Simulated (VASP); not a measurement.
# Cs (P6_3/mmc) in VASP: further runs

Cs is run at these levels: PBEsol; tasks: single point.

Everything below comes from runs of VASP 6.6.1. Logs are shortened: lines on timing, memory, paths and dates and some standing lists are left out, and cuts for length are marked.

## (1) The cell of the first run

Symmetry: P6_3/mmc, No. 194, hexagonal system. The conventional cell has a = 4.567 Å, b = 4.567 Å, c = 15.027 Å, α = 90.00°, β = 90.00°, γ = 120.00°.

This isn't the form of Cs at room conditions, which is bcc.

## (2) Single point, PBEsol

INCAR

```
SYSTEM = Cs
PREC = Accurate
ENCUT = 520
EDIFF = 1E-7
ISMEAR = -1
SIGMA = 0.08
LREAL = .False.
LASPH = .True.
NELM = 80
ALGO = Normal
ISIF = 2
LWAVE = .False.
LCHARG = .False.
GGA = PS
NBANDS = 26
```

KPOINTS

```
Automatic mesh
0
Gamma
  6 6 4
  0 0 0
```

POSCAR

```
Cs
1.0
    4.5665760248      0.0000000000      0.0000000000
   -2.2832880124      3.9547708458      0.0000000000
    0.0000000000      0.0000000000     15.0272866040
Cs
4
Direct
    0.0000000000      0.0000000000      0.0000000000
    0.0000000000      0.0000000000      0.5000000000
    0.3333333333      0.6666666667      0.2500000000
    0.6666666667      0.3333333333      0.7500000000
```

Potentials or basis: VASP PAW PBE potentials, release 64 (Cs_sv).

Started as:

```console
$ cat potpaw_PBE.64/Cs_sv/POTCAR > POTCAR
$ mpirun -np 1 vasp_std > vasp.out
```

OUTCAR:

```text
SYSTEM = Cs
   PREC = Accurate
   ENCUT = 520
   EDIFF = 1E-7
   ISMEAR = -1
   LREAL = .False.
   LASPH = .True.
   NELM = 80
   ISIF = 2
   GGA = PS

 ion  position               nearest neighbor table
   1  0.000  0.000  0.000-
   2  0.000  0.000  0.500-
   3  0.333  0.667  0.250-
   4  0.667  0.333  0.750-

  LATTYP: Found a hexagonal cell.
 ALAT       =     4.5665760248
 C/A-ratio  =     3.2907120176

  Lattice vectors:

 A1 = (   4.5665760248,   0.0000000000,   0.0000000000)
 A2 = (  -2.2832880124,   3.9547708458,   0.0000000000)
 A3 = (   0.0000000000,   0.0000000000,  15.0272866040)

Analysis of symmetry for initial positions (statically):
=====================================================================
 Subroutine PRICEL returns:
 Original cell was already a primitive cell.

 Routine SETGRP: Setting up the symmetry group for a
 hexagonal supercell.

 Subroutine GETGRP returns: Found 24 space group operations
 (whereof 12 operations were pure point group operations)
 out of a pool of 24 trial point group operations.

The static configuration has the point symmetry D_3d.
 The point group associated with its full space group is D_6h.

Analysis of symmetry for dynamics (positions and initial velocities):
=====================================================================
 Subroutine PRICEL returns:
 Original cell was already a primitive cell.

 Routine SETGRP: Setting up the symmetry group for a
 hexagonal supercell.

 Subroutine GETGRP returns: Found 24 space group operations
 (whereof 12 operations were pure point group operations)
 out of a pool of 24 trial point group operations.

The dynamic configuration has the point symmetry D_3d.
 The point group associated with its full space group is D_6h.

 Subroutine INISYM returns: Found 24 space group operations
 (whereof 12 operations are pure point group operations),
 and found     1 'primitive' translations

----------------------------------------------------------------------------------------

                                     Primitive cell

  volume of cell :     271.3892

  direct lattice vectors                    reciprocal lattice vectors
     4.566576025  0.000000000  0.000000000     0.218982449  0.126429576  0.000000000
    -2.283288012  3.954770846  0.000000000     0.000000000  0.252859151  0.000000000
     0.000000000  0.000000000 15.027286604     0.000000000  0.000000000  0.066545613

  length of vectors
     4.566576025  4.566576025 15.027286604     0.252859151  0.252859151  0.066545613

  position of ions in fractional coordinates (direct lattice)
     0.000000000  0.000000000  0.000000000
     0.000000000  0.000000000  0.500000000
     0.333333333  0.666666667  0.250000000
     0.666666667  0.333333333  0.750000000

  ion indices of the primitive-cell ions
   primitive index   ion index
                 1           1
                 2           2
                 3           3
                 4           4

----------------------------------------------------------------------------------------

 KPOINTS: Automatic mesh

Automatic generation of k-mesh.
 Grid dimensions read from file:
 generate k-points for:    6    6    4

 Generating k-lattice:

  Cartesian coordinates                     Fractional coordinates (reciprocal lattice)
     0.036497075  0.021071596  0.000000000     0.166666667  0.000000000  0.000000000
     0.000000000  0.042143192  0.000000000     0.000000000  0.166666667  0.000000000
     0.000000000  0.000000000  0.016636403     0.000000000  0.000000000  0.250000000

  Length of vectors
     0.042143192  0.042143192  0.016636403

  Shift w.r.t. Gamma in fractional coordinates (k-lattice)
     0.000000000  0.000000000  0.000000000

 Subroutine IBZKPT returns following result:
 ===========================================

 Found     21 irreducible k-points:

 Following reciprocal coordinates:
            Coordinates               Weight
  0.000000  0.000000  0.000000      1.000000
  0.166667 -0.000000  0.000000      6.000000
  0.333333  0.000000  0.000000      6.000000
  0.500000  0.000000  0.000000      3.000000
  0.166667  0.166667  0.000000      6.000000
  0.333333  0.166667  0.000000     12.000000
[... 13 lines left out ...]
  0.333333  0.166667  0.500000     12.000000
  0.333333  0.333333  0.500000      2.000000
   k-points           NKPTS =     21   k-points in BZ     NKDIM =     21   number of bands    NBANDS=     26
   number of dos      NEDOS =    301   number of ions     NIONS =      4
   total plane-waves  NPLWV = 145152
   dimension x,y,z NGX =    36 NGY =   36 NGZ =  112
   dimension x,y,z NGXF=    72 NGYF=   72 NGZF=  224
   ions per type =               4
   NGX,Y,Z   is equivalent  to a cutoff of  13.11, 13.11, 12.39 a.u.
   NGXF,Y,Z  is equivalent  to a cutoff of  26.21, 26.21, 24.78 a.u.
 SYSTEM =  Cs
   PREC   = accura    normal or accurate (medium, high low for compatibility)
   ISTART =      0    job   : 0-new  1-cont  2-samecut
   ICHARG =      2    charge: 1-file 2-atom 10-const
   ISPIN  =      1    spin polarized calculation?
   LNONCOLLINEAR =      F non collinear calculations
   LSORBIT =      F    spin-orbit coupling
   LASPH  =      T    aspherical Exc in radial PAW
   ENCUT  =  520.0 eV  38.22 Ry    6.18 a.u.   8.49  8.49 27.94*2*pi/ulx,y,z
   NELM   =     80;   NELMIN=  2; NELMDL= -5     # of ELM steps
   EDIFF  = 0.1E-06   stopping-criterion for ELM
   LREAL  =      F    real-space projection
   EDIFFG = 0.1E-05   stopping-criterion for IOM
   NSW    =      0    number of steps for IOM
   IBRION =     -1    ionic relax: 0-MD 1-quasi-New 2-CG
   NFREE  =      0    steps in history (QN), initial steepest desc. (CG)
   ISIF   =      2    stress and relaxation
   ISYM   =      2    0-nonsym 1-usesym 2-fastsym
   POTIM  = 0.5000    time-step for ionic-motion
   TEBEG  =    0.0;   TEEND  =   0.0 temperature during run
   PSTRESS=    0.0 pullay stress
   NELECT =      36.0000    total number of electrons
   NUPDOWN=      -1.0000    fix difference up-down
   EMIN   =  10.00;   EMAX   =-10.00  energy-range for DOS
   EFERMI =   0.00;   METHOD = LEGACY
   ISMEAR =    -1;   SIGMA  =   0.08  broadening in eV -4-tet -1-fermi 0-gaus
   EFERMI_NEDOS =   21; number of points for ismear=-14 and -15
   IALGO  =     38    algorithm
   IMIX   =      4    mixing-type and parameters
     AMIX     =   0.40;   BMIX     =  1.00
     AMIX_MAG =   1.60;   BMIX_MAG =  1.00
  volume/ion in A,a.u.               =      67.85       457.86
  Fermi-wavevector in a.u.,A,eV,Ry     =   0.834920  1.577770  9.484502  0.697091
  Thomas-Fermi vector in A             =   1.948392
   LORBIT       =      0    0 simple, 1 ext, 2 COOP (PROOUT), +10 PAW based schemes
   GGA     = PS    functional components
   LHFCALC =     F    Hartree Fock is set to
   AEXX    =    0.0000 exact exchange contribution
   IVDW    =     0    specifies the selected vdW correction
   LEPSILON=     F    determine dielectric tensor
   LRPA    =     F    only Hartree local field effects (RPA)
 non-spin polarized calculation
  energy-cutoff  :      520.00
  volume of cell :      271.39
 maximum number of plane-waves:      7376
 NGX is ok and might be reduce to    36

 number of electron      36.0000008 magnetization

 Free energy of the ion-electron system (eV)
  ---------------------------------------------------
  ext. energy  EPLUGINS =         0.00000000
  ---------------------------------------------------
  free energy    TOTEN  =        -3.08370970 eV

  energy without entropy =       -2.93379313  energy(sigma->0) =       -3.00875142

 E-fermi :   2.0404     XC(G=0):  -7.0647

 val. band max:        2.0250971656   @ k =   0.3333   0.1667   0.2500
 cond. band min:       2.0551796835   @ k =   0.3333   0.1667   0.0000
 fundamental gap:      0.0300825179
 Fermi energy:         2.0403998486

 k-point     1 :       0.0000    0.0000    0.0000
  band No.  band energies     occupation
      1     -21.6578      2.00000
      2     -21.6292      2.00000
      3     -21.6234      2.00000
      4     -21.5943      2.00000
      5      -8.8517      2.00000
      6      -8.5239      2.00000
[... 18 lines left out ...]
     25       4.5587      0.00000
     26       4.6573      0.00000

 k-point     2 :       0.1667   -0.0000    0.0000
  band No.  band energies     occupation
      1     -21.6431      2.00000
      2     -21.6181      2.00000
      3     -21.6123      2.00000
      4     -21.5870      2.00000
      5      -8.7911      2.00000
      6      -8.5474      2.00000
[... 18 lines left out ...]
     25       4.1209      0.00000
     26       4.1786      0.00000

 k-point     3 :       0.3333    0.0000    0.0000
  band No.  band energies     occupation
      1     -21.6113      2.00000
      2     -21.5958      2.00000
      3     -21.5899      2.00000
      4     -21.5743      2.00000
      5      -8.7304      2.00000
      6      -8.7267      2.00000
[... 18 lines left out ...]
     25       4.0056      0.00000
     26       4.0211      0.00000

 k-point     4 :       0.5000    0.0000    0.0000
  band No.  band energies     occupation
      1     -21.5923      2.00000
      2     -21.5845      2.00000
      3     -21.5787      2.00000
      4     -21.5708      2.00000
      5      -8.8515      2.00000
      6      -8.8283      2.00000
[... 18 lines left out ...]
     25       3.6991      0.00000
     26       4.2622      0.00000
[... 409 lines left out ...]
      1     -21.6136      2.00000
      2     -21.6136      2.00000
      3     -21.5832      2.00000
      4     -21.5832      2.00000
      5      -8.6870      2.00000
      6      -8.6870      2.00000
[... 18 lines left out ...]
     25       3.8183      0.00000
     26       3.8183      0.00000

 k-point    20 :       0.3333    0.1667    0.5000
  band No.  band energies     occupation
      1     -21.5895      2.00000
      2     -21.5895      2.00000
      3     -21.5736      2.00000
      4     -21.5736      2.00000
      5      -8.7511      2.00000
      6      -8.7511      2.00000
[... 18 lines left out ...]
     25       3.9870      0.00000
     26       4.0109      0.00000

 k-point    21 :       0.3333    0.3333    0.5000
  band No.  band energies     occupation
      1     -21.5789      2.00000
      2     -21.5789      2.00000
      3     -21.5730      2.00000
      4     -21.5730      2.00000
      5      -8.6912      2.00000
      6      -8.6912      2.00000
[... 18 lines left out ...]
     25       3.8225      0.00000
     26       3.8341      0.00000

------------------------ aborting loop because EDIFF is reached ----------------------------------------

  FORCE on cell =-STRESS in cart. coord.  units (eV):
  Direction    XX          YY          ZZ          XY          YZ          ZX
  --------------------------------------------------------------------------------------
  -------------------------------------------------------------------------------------
  Total        3.0477614      3.0477614      3.0463135     -0.0000000     -0.0000000      0.0000000
  in kB       17.9928088     17.9928088     17.9842608     -0.0000000     -0.0000000      0.0000000
  external PRESSURE =      17.9899595 kB  Pullay stress =       0.0000000 kB

 VOLUME and BASIS-vectors are now :
 -----------------------------------------------------------------------------
  energy-cutoff  :      520.00
  volume of cell :      271.39
      direct lattice vectors                 reciprocal lattice vectors
     4.566576025  0.000000000  0.000000000     0.218982449  0.126429576  0.000000000
    -2.283288012  3.954770846  0.000000000     0.000000000  0.252859151  0.000000000
     0.000000000  0.000000000 15.027286604     0.000000000  0.000000000  0.066545613

 POSITION                                       TOTAL-FORCE (eV/Angst)
 -----------------------------------------------------------------------------------
      0.00000      0.00000      0.00000        -0.000000      0.000000      0.000000
      0.00000      0.00000      7.51364         0.000000      0.000000      0.000000
     -0.00000      2.63651      3.75682        -0.000000     -0.000000      0.000000
      2.28329      1.31826     11.27046         0.000000      0.000000     -0.000000
 -----------------------------------------------------------------------------------
    total drift:                               -0.000000      0.000000      0.000000

  FREE ENERGIE OF THE ION-ELECTRON SYSTEM (eV)
  ---------------------------------------------------
  free  energy   TOTEN  =        -3.0837097048 eV

  energy  without entropy=       -2.9337931263  energy(sigma->0) =       -3.00875142
```

Run time: 55 s. Hardware: 1 thread of Intel Xeon 8481C, shared host; peak memory 0.41 GiB.

Results:

* Free energy: -3.0837 eV
* Pressure: 1.8 GPa
* Band gap on the k mesh: zero (bands 18 and 19 overlap by 1.76 eV)

Levels at points of the mesh, in eV from the Fermi level:
```
           k point  band 15  band 16  band 17  band 18  band 19  band 20  band 21  band 22
(0.00, 0.00, 0.00)   -10.18   -10.18    -2.15    -1.16    -1.15    -0.30     1.69     1.73
(0.50, 0.00, 0.00)   -10.30   -10.27    -0.30    -0.29     0.11     0.25     0.84     0.86
(0.00, 0.00, 0.50)   -10.19   -10.19    -1.86    -1.86    -0.50    -0.50     1.57     1.57
(0.50, 0.00, 0.50)   -10.30   -10.30    -0.11    -0.11    -0.06    -0.06     0.68     0.68
```

Caveat: the PAW data sets were made with another functional, which shifts forces and pressure a little; spin-orbit coupling is left out, which moves the levels of the heavy elements.

## (3) Single point, PBEsol

INCAR

```
PREC     = Accurate       # precision mode
ENCUT    = 520            # plane-wave cutoff, eV
EDIFF    = 1E-6           # SCF threshold, eV
ISMEAR   = -1             # smearing method
SIGMA    = 0.08           # smearing width, eV
LREAL    = F              # projectors in reciprocal space
LASPH    = T              # aspherical terms in the spheres
NELM     = 80             # most SCF steps
ALGO     = Normal         # electronic algorithm
ISIF     = 2              # what is computed and relaxed
LWAVE    = F              # write WAVECAR
LCHARG   = F              # write CHGCAR
GGA      = PS             # functional
NBANDS   = 16             # bands
```

KPOINTS

```
regular mesh
0
Gamma
  10 10 5
```

POSCAR

```
Cs
1.0
    4.5902429091      0.0000000000      0.0000000000
   -2.2951214546      3.9752669688      0.0000000000
    0.0000000000      0.0000000000      7.5268544112
Cs
2
Direct
    0.3333333333      0.6666666667      0.2500000000
    0.6666666667      0.3333333333      0.7500000000
```

Potentials or basis: VASP PAW PBE potentials, release 64 (Cs_sv).

Started as:

```console
$ cat potpaw_PBE.64/Cs_sv/POTCAR > POTCAR
$ mpirun -np 1 vasp_std > vasp.out
```

Run time: 39 s. Hardware: 1 thread of Intel Xeon 8481C, shared host; peak memory 0.27 GiB.

Results (log left out):

- Free energy: -1.5698 eV
- Pressure: 1.8 GPa
- Band gap on the k mesh: zero (bands 9 and 10 overlap by 1.39 eV)

Levels at points of the mesh, in eV from the Fermi level:
| k point | band 6 | band 7 | band 8 | band 9 | band 10 | band 11 | band 12 | band 13 |
| --- | --- | --- | --- | --- | --- | --- | --- | --- |
| (0.00, 0.00, 0.00) | -10.18 | -10.18 | -10.18 | -2.14 | -0.29 | 1.68 | 2.62 | 2.62 |
| (0.50, 0.00, 0.00) | -10.42 | -10.34 | -10.27 | -0.02 | 0.19 | 0.39 | 1.33 | 2.14 |

Caveat: the PAW data sets were made with another functional, which shifts forces and pressure a little; spin-orbit coupling is left out, which moves the levels of the heavy elements.

## (4) Single point, PBEsol

INCAR

```
SYSTEM = Cs
ALGO = Normal
EDIFF = 1E-6
ENCUT = 520
GGA = PS
ISIF = 2
ISMEAR = -1
LASPH = .TRUE.
LCHARG = .FALSE.
LREAL = .FALSE.
LWAVE = .FALSE.
NBANDS = 16
NELM = 100
PREC = Accurate
SIGMA = 0.08
```

KPOINTS

```
k-points
0
G
  10 10 5
  0 0 0
```

POSCAR is that of step 3.

Potentials or basis: VASP PAW PBE potentials, release 64 (Cs_sv).

Started as:

```console
$ cat potpaw_PBE.64/Cs_sv/POTCAR > POTCAR
$ mpirun -np 1 vasp_std > vasp.out
```

OUTCAR:

```text
SYSTEM = Cs
   EDIFF = 1E-6
   ENCUT = 520
   GGA = PS
   ISIF = 2
   ISMEAR = -1
   LASPH = .TRUE.
   LREAL = .FALSE.
   NELM = 100
   PREC = Accurate

 ion  position               nearest neighbor table
   1  0.333  0.667  0.250-
   2  0.667  0.333  0.750-

  LATTYP: Found a hexagonal cell.
 ALAT       =     4.5902429091
 C/A-ratio  =     1.6397507845

  Lattice vectors:

 A1 = (   4.5902429091,   0.0000000000,   0.0000000000)
[... 642 lines left out ...]
 [... further k-points ...]

------------------------ aborting loop because EDIFF is reached ----------------------------------------

  FORCE on cell =-STRESS in cart. coord.  units (eV):
  Direction    XX          YY          ZZ          XY          YZ          ZX
  --------------------------------------------------------------------------------------
  -------------------------------------------------------------------------------------
  Total        1.5218407      1.5218407      1.5346308     -0.0000000      0.0000000      0.0000000
  in kB       17.7526946     17.7526946     17.9018953     -0.0000000      0.0000000      0.0000000
  external PRESSURE =      17.8024282 kB  Pullay stress =       0.0000000 kB

 VOLUME and BASIS-vectors are now :
 -----------------------------------------------------------------------------
  energy-cutoff  :      520.00
  volume of cell :      137.35
      direct lattice vectors                 reciprocal lattice vectors
     4.590242909  0.000000000  0.000000000     0.217853395  0.125777716  0.000000000
    -2.295121455  3.975266969  0.000000000     0.000000000  0.251555432  0.000000000
     0.000000000  0.000000000  7.526854411     0.000000000  0.000000000  0.132857625

 POSITION                                       TOTAL-FORCE (eV/Angst)
 -----------------------------------------------------------------------------------
     -0.00000      2.65018      1.88171         0.000000     -0.000000      0.000000
      2.29512      1.32509      5.64514        -0.000000      0.000000      0.000000
 -----------------------------------------------------------------------------------
    total drift:                               -0.000000      0.000000     -0.000000

  FREE ENERGIE OF THE ION-ELECTRON SYSTEM (eV)
  ---------------------------------------------------
  free  energy   TOTEN  =        -1.5698456796 eV

  energy  without entropy=       -1.5096612117  energy(sigma->0) =       -1.53975345
```

OSZICAR:

```text
N       E                     dE             d eps       ncg     rms          rms(c)
DAV:   1     0.126832167998E+03    0.12683E+03   -0.67162E+03  1344   0.878E+02
DAV:   2     0.108645264037E+02   -0.11597E+03   -0.11096E+03  2136   0.158E+02
DAV:   3    -0.141610482561E+01   -0.12281E+02   -0.12242E+02  1720   0.569E+01
DAV:   4    -0.158682014796E+01   -0.17072E+00   -0.17070E+00  1768   0.785E+00
DAV:   5    -0.158786455876E+01   -0.10444E-02   -0.10444E-02  1760   0.628E-01    0.433E-01
DAV:   6    -0.157438432169E+01    0.13480E-01   -0.12850E-02  1576   0.529E-01    0.230E-01
DAV:   7    -0.156974638269E+01    0.46379E-02   -0.14161E-02  1544   0.550E-01    0.909E-02
DAV:   8    -0.156984393653E+01   -0.97554E-04   -0.29601E-04  1848   0.107E-01    0.861E-03
DAV:   9    -0.156984639921E+01   -0.24627E-05   -0.42477E-06  1752   0.123E-02    0.547E-03
DAV:  10    -0.156984538347E+01    0.10157E-05   -0.15500E-06  1512   0.762E-03    0.947E-04
DAV:  11    -0.156984567958E+01   -0.29611E-06   -0.64927E-08  1216   0.157E-03
   1 F= -.15698457E+01 E0= -.15397534E+01  d E =-.601845E-01
```

stdout:

```text
POSCAR found type information on POSCAR Cs
 POSCAR found :  1 types and       2 ions
 scaLAPACK will be used
 -----------------------------------------------------------------------------
|                                                                             |
|                                                                             |
|     You enforced a specific xc type in the INCAR file but a different       |
|     I HOPE YOU KNOW WHAT YOU ARE DOING!                                     |
|                                                                             |
 -----------------------------------------------------------------------------

 LDA part: xc-table for (Slater+PW92), standard interpolation
 POSCAR, INCAR and KPOINTS ok, starting setup
 FFT: planning ... GRIDC
 FFT: planning ... GRID_SOFT
 FFT: planning ... GRID
 WAVECAR not read
 entering main loop
```

Wall time 28 s (1 thread of Intel Xeon 8481C, shared host); peak memory 0.28 GiB.

What came out:

```yaml
Free_energy: -1.5698 eV
Pressure: 1.8 GPa
Band_gap_on_the_k_mesh: zero (bands 9 and 10 overlap by 1.39 eV)
```

Caveat: the PAW data sets were made with another functional, which shifts forces and pressure a little; spin-orbit coupling is left out, which moves the levels of the heavy elements.

The gap in the log of VASP goes by the Fermi energy; the results here count the filled bands.